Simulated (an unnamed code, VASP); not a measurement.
# Two plane-wave programs on Ga2O3

```xyz
10
Lattice="6.1274 -1.5196 -0.0026 6.1274 1.5196 -0.0026 -1.3836 0.0000 5.5847" Properties=species:S:1:pos:R:3 pbc="T T T"
Ga    3.2276    0.0000    3.8322
Ga    7.6436    0.0000    1.7473
Ga   10.8703    0.0000    1.1517
Ga    0.0009    0.0000    4.4278
O     5.1356    0.0000    4.1496
O     5.7356    0.0000    1.4298
O     9.5267    0.0000    2.4364
O     1.3445    0.0000    3.1431
O     1.8700    0.0000    0.6033
O     9.0012    0.0000    4.9762
```

Change from the starting cell: uniaxial_z strain -1.0%.

Alike in both runs: task single point; functional PBE; k mesh 8 × 8 × 4; occupations fermi-dirac, width 0.02 eV; no spin polarisation.

|  | VASP | unnamed code |
| --- | --- | --- |
| version | VASP 6.6.1 | unnamed code |
| potentials or method | VASP PAW PBE potentials, release 64 (Ga_d, O) | plane waves, PAW |
| plane-wave cutoff (eV) | 520 | 420 |
| valence electrons in the cell | 88 | 88 |

```tsv
	VASP	unnamed code	unnamed code less VASP
gap on the k mesh at the Fermi level (eV)	2.44	2.45	+0.012
pressure (GPa)	10.9	10.3	-0.64
traceless stress, the component that is largest in VASP (GPa)	1.18	1.23	+0.054
rms of the force components (eV/Å)	0.067	0.064	-0.0038
```

Atom by atom the forces differ by 0.010 eV/Å (rms over components). With one functional, cell and mesh, what is left measures potentials, basis and numerics.

Run times:

|  | VASP | unnamed code |
| --- | --- | --- |
| wall time | not given | 10 s |
| run on | 1 core | 2 threads |
| processor | Intel Xeon 6975P-C (Granite Rapids) | AMD EPYC 7R13 (Zen 3) |
| launch command | `mpirun -np 1 vasp_std > vasp.out` | `dft run input.yaml --threads 2 --pin off --max-ram 29491MiB --backend cpu --events-out ev --progress --plain --runs-dir out` |

Each time is that of a single run on a shared host, so it is rough. A run may also have computed things that aren't shown. The unnamed code was a development build.
